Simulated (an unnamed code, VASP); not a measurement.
**TaN in VASP and in the unnamed code**

INCAR

```
SYSTEM = TaN
PREC = Accurate ; ENCUT = 520
EDIFF = 1E-8 ; ISMEAR = -1
SIGMA = 0.01 ; LREAL = .False.
LASPH = .True. ; NELM = 120
ALGO = Normal ; ISIF = 2
LWAVE = .False. ; LCHARG = .False.
GGA = PS ; LEFG = .True.
NBANDS = 33 ; GGA_COMPAT = .False.
```

KPOINTS

```
regular mesh
0
Gamma
  6 6 9
  0 0 0
```

Contents of POSCAR:

```
TaN
1.0
    5.1611273271      0.0000000000      0.0000000000
   -2.5805636635      4.4696673774      0.0000000000
    0.0000000000      0.0000000000      2.8914624986
Ta N
3 3
Direct
    0.3333333333      0.6666666667      0.5000000000
    0.6666666667      0.3333333333      0.5000000000
    0.0000000000      0.0000000000      0.0000000000
    0.3928500000      0.0000000000      0.0000000000
    0.6071500000      0.6071500000      0.0000000000
    0.0000000000      0.3928500000      0.0000000000
```

Input for the unnamed code:

```yaml
crystal:
  lattice:
    - [5.1611273271, 0.0, 0.0]
    - [-2.5805636635, 4.4696673774, 0.0]
    - [0.0, 0.0, 2.8914624986]
  atoms:
    - { symbol: Ta, position: [0.3333333333, 0.6666666667, 0.5] }
    - { symbol: Ta, position: [0.6666666667, 0.3333333333, 0.5] }
    - { symbol: Ta, position: [0.0, 0.0, 0.0] }
    - { symbol: "N", position: [0.39285, 0.0, 0.0] }
    - { symbol: "N", position: [0.60715, 0.60715, 0.0] }
    - { symbol: "N", position: [0.0, 0.39285, 0.0] }
kpoints:
  mp_grid: { grid: [6, 6, 9] }
scf:
  occupations: { method: fermi_dirac, width: 0.01 }
hamiltonian:
  xc: pbesol
  pseudopotentials: { kind: all_electron, datasets: crystal }
output:
  forces: true
  stress: true
  eigenvalues: true
  efg: { contact_densities: true }
```

Change from the starting cell: volume scaled by 0.98, crystal datasets.

Alike in both runs: task electric field gradients; functional PBEsol; k mesh 6 × 6 × 9; occupations fermi-dirac, width 0.01 eV; no spin polarisation.

|  | VASP | unnamed code |
| --- | --- | --- |
| version | VASP 6.6.1 | unnamed code |
| potentials or method | VASP PAW PBE potentials, release 64 (Ta_pv, N), cutoff 520 eV | all-electron PAW with datasets made for the crystal, scalar-relativistic |

The unnamed code gave:

| Quantity | Value |
| --- | --- |
| pressure (GPa) | 2.9 |
| traceless stress, the component that is largest in VASP (GPa) | -0.55 |
| rms of the force components (eV/Å) | 0.039 |
| size of Vzz on the site where it differs most (V/Å²) | 115.9 |

**Question.** What did VASP give for the same quantities?

**Answer.** Pressure (GPa): 3.9; traceless stress, the component that is largest in VASP (GPa): -0.77; rms of the force components (eV/Å): 0.049; size of Vzz on the site where it differs most (V/Å²): 187.6.

VASP's potentials were made for PBE, not for PBEsol. Atom by atom the forces differ by 0.010 eV/Å (rms over components). The unnamed code ran all-electron here, and VASP with PAW potentials.

Spin-orbit coupling is off throughout.

How long it took:

- unnamed code: 72 s of wall time on 2 threads of an Arm Neoverse V1, started by `dft run input.yaml --threads 2 --pin off --max-ram 8192MiB --backend cpu --events-out ev --progress --plain --runs-dir out`.

Each run was timed once on a shared host, so it is rough. A time includes anything else that the run computed. The unnamed code was a development build.
